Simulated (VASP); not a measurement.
# CdTe (F-43m) in VASP: a series of runs

CdTe is run at these levels: LDA; tasks: single point, relaxation of cell and atoms.

Program: VASP 6.6.1. These are calculated values, not measurements. Logs are shortened: lines on timing, memory, paths and dates and some standing lists are left out, and cuts for length are marked.

**1. The cell of the first run**

It takes space group F-43m (No. 216, cubic). The conventional cell has a = 6.409 Å, b = 6.409 Å, c = 6.409 Å, α = 90.00°, β = 90.00°, γ = 90.00°. Cd (site symmetry -43m) has 4 Te at 2.78 Å within 3.7 Å. Te (site symmetry -43m) has 4 Cd at 2.78 Å within 3.7 Å.

**2. Single point, LDA**

Contents of INCAR:

```
SYSTEM = CdTe
ALGO = Normal
EDIFF = 1E-6
ENCUT = 500
GGA_COMPAT = .FALSE.
ISIF = 2
ISMEAR = 0
LASPH = .TRUE.
LCHARG = .FALSE.
LREAL = .FALSE.
LWAVE = .FALSE.
NBANDS = 16
NELM = 120
PREC = Accurate
SIGMA = 0.02
```

Contents of KPOINTS:

```
k-points
0
G
  10 10 10
  0 0 0
```

Contents of POSCAR:

```
CdTe
1.0
    0.0000000000      3.2046334993      3.2046334993
    3.2046334993      0.0000000000      3.2046334993
    3.2046334993      3.2046334993      0.0000000000
Cd Te
1 1
Direct
    0.0000000000      0.0000000000      0.0000000000
    0.2500000000      0.2500000000      0.2500000000
```

Potentials or basis: VASP PAW LDA potentials, release 64 (Cd, Te).

Run with:

```console
$ cat potpaw_LDA.64/Cd/POTCAR potpaw_LDA.64/Te/POTCAR > POTCAR
$ mpirun -np 1 vasp_std > vasp.out
```

OUTCAR:

```text
SYSTEM = CdTe
   EDIFF = 1E-6
   ENCUT = 500
   ISIF = 2
   ISMEAR = 0
   LASPH = .TRUE.
   LREAL = .FALSE.
   NELM = 120
   PREC = Accurate

 ion  position               nearest neighbor table
   1  0.000  0.000  0.000-   2 2.78   2 2.78   2 2.78   2 2.78
   2  0.250  0.250  0.250-   1 2.78   1 2.78   1 2.78   1 2.78

  LATTYP: Found a face centered cubic cell.
 ALAT       =     6.4092669986

  Lattice vectors:

 A1 = (   0.0000000000,   3.2046334993,   3.2046334993)
 A2 = (   3.2046334993,   0.0000000000,   3.2046334993)
 A3 = (   3.2046334993,   3.2046334993,   0.0000000000)

Analysis of symmetry for initial positions (statically):
=====================================================================
 Subroutine PRICEL returns:
 Original cell was already a primitive cell.

 Routine SETGRP: Setting up the symmetry group for a
 face centered cubic supercell.

 Subroutine GETGRP returns: Found 24 space group operations
 (whereof 24 operations were pure point group operations)
 out of a pool of 48 trial point group operations.

The static configuration has the point symmetry T_d .

Analysis of symmetry for dynamics (positions and initial velocities):
=====================================================================
 Subroutine PRICEL returns:
 Original cell was already a primitive cell.

 Routine SETGRP: Setting up the symmetry group for a
 face centered cubic supercell.

 Subroutine GETGRP returns: Found 24 space group operations
 (whereof 24 operations were pure point group operations)
 out of a pool of 48 trial point group operations.

The dynamic configuration has the point symmetry T_d .

 Subroutine INISYM returns: Found 24 space group operations
 (whereof 24 operations are pure point group operations),
 and found     1 'primitive' translations

----------------------------------------------------------------------------------------

                                     Primitive cell

  volume of cell :      65.8211

  direct lattice vectors                    reciprocal lattice vectors
     0.000000000  3.204633499  3.204633499    -0.156024082  0.156024082  0.156024082
     3.204633499  0.000000000  3.204633499     0.156024082 -0.156024082  0.156024082
     3.204633499  3.204633499  0.000000000     0.156024082  0.156024082 -0.156024082

  length of vectors
     4.532036157  4.532036157  4.532036157     0.270241637  0.270241637  0.270241637

  position of ions in fractional coordinates (direct lattice)
     0.000000000  0.000000000  0.000000000
     0.250000000  0.250000000  0.250000000

[... 77 lines left out ...]
   LREAL  =      F    real-space projection
   EDIFFG = 0.1E-04   stopping-criterion for IOM
   NSW    =      0    number of steps for IOM
   IBRION =     -1    ionic relax: 0-MD 1-quasi-New 2-CG
   NFREE  =      0    steps in history (QN), initial steepest desc. (CG)
   ISIF   =      2    stress and relaxation
   ISYM   =      2    0-nonsym 1-usesym 2-fastsym
   POTIM  = 0.5000    time-step for ionic-motion
   TEBEG  =    0.0;   TEEND  =   0.0 temperature during run
   PSTRESS=    0.0 pullay stress
   NELECT =      18.0000    total number of electrons
   NUPDOWN=      -1.0000    fix difference up-down
   EMIN   =  10.00;   EMAX   =-10.00  energy-range for DOS
   EFERMI =   0.00;   METHOD = LEGACY
   ISMEAR =     0;   SIGMA  =   0.02  broadening in eV -4-tet -1-fermi 0-gaus
   EFERMI_NEDOS =   21; number of points for ismear=-14 and -15
   IALGO  =     38    algorithm
   IMIX   =      4    mixing-type and parameters
     AMIX     =   0.40;   BMIX     =  1.00
     AMIX_MAG =   1.60;   BMIX_MAG =  1.00
  volume/ion in A,a.u.               =      32.91       222.09
  Fermi-wavevector in a.u.,A,eV,Ry     =   1.062618  2.008057 15.363123  1.129158
  Thomas-Fermi vector in A             =   2.198075
   LORBIT       =      0    0 simple, 1 ext, 2 COOP (PROOUT), +10 PAW based schemes
   GGA     = CA    functional components
   LHFCALC =     F    Hartree Fock is set to
   AEXX    =    0.0000 exact exchange contribution
   IVDW    =     0    specifies the selected vdW correction
   LEPSILON=     F    determine dielectric tensor
   LRPA    =     F    only Hartree local field effects (RPA)
 non-spin polarized calculation
 Gauss-broadening in eV      SIGMA  =   0.02
  energy-cutoff  :      500.00
  volume of cell :       65.82
 maximum number of plane-waves:      1695
 NGX is ok and might be reduce to    36

 number of electron      17.9999995 magnetization

 Free energy of the ion-electron system (eV)
  ---------------------------------------------------
  ext. energy  EPLUGINS =         0.00000000
  ---------------------------------------------------
  free energy    TOTEN  =        -6.05186589 eV

  energy without entropy =       -6.05186589  energy(sigma->0) =       -6.05186589

 E-fermi :   2.5711     XC(G=0):  -9.0915

 val. band max:        2.4685459514   @ k =   0.0000   0.0000   0.0000
 cond. band min:       3.1235139939   @ k =   0.0000   0.0000   0.0000
 fundamental gap:      0.6549680425
 Fermi energy:         2.5711432057

 k-point     1 :       0.0000    0.0000    0.0000
  band No.  band energies     occupation
      1      -8.9691      2.00000
      2      -5.9436      2.00000
      3      -5.9436      2.00000
      4      -5.9436      2.00000
      5      -5.6537      2.00000
      6      -5.6537      2.00000
[... 433 lines left out ...]
      3      -5.8060      2.00000
      4      -5.7462      2.00000
      5      -5.6288      2.00000
      6      -5.3921      2.00000
[... 8 lines left out ...]
     15      13.0074      0.00000
     16      14.1228      0.00000

 [... further k-points ...]

------------------------ aborting loop because EDIFF is reached ----------------------------------------

  FORCE on cell =-STRESS in cart. coord.  units (eV):
  Direction    XX          YY          ZZ          XY          YZ          ZX
  --------------------------------------------------------------------------------------
  -------------------------------------------------------------------------------------
  Total        0.1043864      0.1043864      0.1043864     -0.0000000      0.0000000     -0.0000000
  in kB        2.5409116      2.5409116      2.5409116     -0.0000000      0.0000000     -0.0000000
  external PRESSURE =       2.5409116 kB  Pullay stress =       0.0000000 kB

 VOLUME and BASIS-vectors are now :
 -----------------------------------------------------------------------------
  energy-cutoff  :      500.00
  volume of cell :       65.82
      direct lattice vectors                 reciprocal lattice vectors
     0.000000000  3.204633499  3.204633499    -0.156024082  0.156024082  0.156024082
     3.204633499  0.000000000  3.204633499     0.156024082 -0.156024082  0.156024082
     3.204633499  3.204633499  0.000000000     0.156024082  0.156024082 -0.156024082

 POSITION                                       TOTAL-FORCE (eV/Angst)
 -----------------------------------------------------------------------------------
      0.00000      0.00000      0.00000         0.000000     -0.000000     -0.000000
      1.60232      1.60232      1.60232        -0.000000      0.000000      0.000000
 -----------------------------------------------------------------------------------
    total drift:                                0.000000      0.000000      0.000000

  FREE ENERGIE OF THE ION-ELECTRON SYSTEM (eV)
  ---------------------------------------------------
  free  energy   TOTEN  =        -6.0518658924 eV

  energy  without entropy=       -6.0518658924  energy(sigma->0) =       -6.05186589
```

stdout:

```text
POSCAR found type information on POSCAR CdTe
 POSCAR found :  2 types and       2 ions
 scaLAPACK will be used
 LDA part: xc-table for (Slater(with rela. corr.)+CA(PZ))
 , standard interpolation
 POSCAR, INCAR and KPOINTS ok, starting setup
 FFT: planning ... GRIDC
 FFT: planning ... GRID_SOFT
 FFT: planning ... GRID
 WAVECAR not read
 entering main loop
```

Wall time 46 s (1 thread of Intel Xeon 8481C, shared host); peak memory 0.2 GiB.

What came out:

```
Free energy            : -6.0519 eV
Pressure               : 0.3 GPa
Band gap on the k mesh : 0.66 eV
```

Caveat: semilocal functionals underestimate gaps, and a narrow one can read as zero; spin-orbit coupling is left out, which moves the levels of the heavy elements.

**3. Relaxation of cell and atoms, LDA**

This run uses another cell than the first one, of 34.33 Å³/atom.

Contents of INCAR:

```
PREC = Accurate ; ENCUT = 500
EDIFF = 1E-7 ; ISMEAR = 0
SIGMA = 0.02 ; LREAL = False
LASPH = True ; NELM = 120
ALGO = Normal ; ISIF = 3
LWAVE = False ; LCHARG = False
GGA = CA ; IBRION = 2
NSW = 100 ; EDIFFG = -0.002
GGA_COMPAT = False ; NELMIN = 4
```

Contents of KPOINTS:

```
regular mesh
0
Gamma
  10 10 10
```

Contents of POSCAR:

```
CdTe
1.0
    0.0000000000      3.2500000000      3.2500000000
    3.2500000000      0.0000000000      3.2500000000
    3.2500000000      3.2500000000      0.0000000000
Cd Te
1 1
Direct
    0.0000000000      0.0000000000      0.0000000000
    0.2500000000      0.2500000000      0.2500000000
```

Potentials or basis: VASP PAW LDA potentials, release 64 (Cd, Te).

Run with:

```console
$ cat potpaw_LDA.64/Cd/POTCAR potpaw_LDA.64/Te/POTCAR > POTCAR
$ mpirun -np 1 vasp_std > vasp.out
```

It took 96 s on 1 thread of Intel Xeon (Emerald Rapids), shared host; peak memory 0.21 GiB.

It converged, with:

```
Free energy                           : -6.0522 eV
Relaxed volume                        : 33.10 Å³/atom
Relaxed cell                          : a = 4.540 Å, b = 4.540 Å, c = 4.540 Å, α = 60.00°, β = 60.00°, γ = 60.00°
Space group after relaxing (to 0.1 Å) : F-43m (No. 216)
Energy gained by relaxing             : 6.2 meV/atom
Ionic steps                           : 3
Pressure after relaxing               : 0.0 GPa
Band gap on the k mesh                : 0.64 eV
```

Step by step:
| step | energy change (eV) | largest force (eV/Å) | pressure (GPa) | volume (Å³) |
| --- | --- | --- | --- | --- |
| 1 | 0.0000 | 0.0000 | -1.55 | 68.66 |
| 2 | -0.0110 | 0.0000 | 0.56 | 65.41 |
| 3 | -0.0123 | 0.0000 | 0.00 | 66.19 |

Final structure:
```cif
data_structure
_symmetry_space_group_name_H-M 'P 1'
_symmetry_Int_Tables_number 1
_cell_length_a 4.5405
_cell_length_b 4.5405
_cell_length_c 4.5405
_cell_angle_alpha 60.000
_cell_angle_beta 60.000
_cell_angle_gamma 60.000
_cell_volume 66.19
loop_
_atom_site_label
_atom_site_type_symbol
_atom_site_fract_x
_atom_site_fract_y
_atom_site_fract_z
_atom_site_occupancy
Cd1 Cd 0.00000 0.00000 0.00000 1
Te1 Te 0.25000 0.25000 0.25000 1
```

Levels at points of the mesh, in eV from the valence-band top:
```
           k point  band 7  band 8  band 9  band 10  band 11  band 12
(0.00, 0.00, 0.00)    0.00    0.00    0.00     0.64     4.48     4.48
(0.50, 0.00, 0.00)   -4.66   -0.83   -0.83     1.69     5.08     5.08
(0.50, 0.50, 0.00)   -4.52   -1.99   -1.99     2.38     2.55     8.79
```

Caveat: semilocal functionals underestimate gaps, and a narrow one can read as zero; spin-orbit coupling is left out, which moves the levels of the heavy elements.
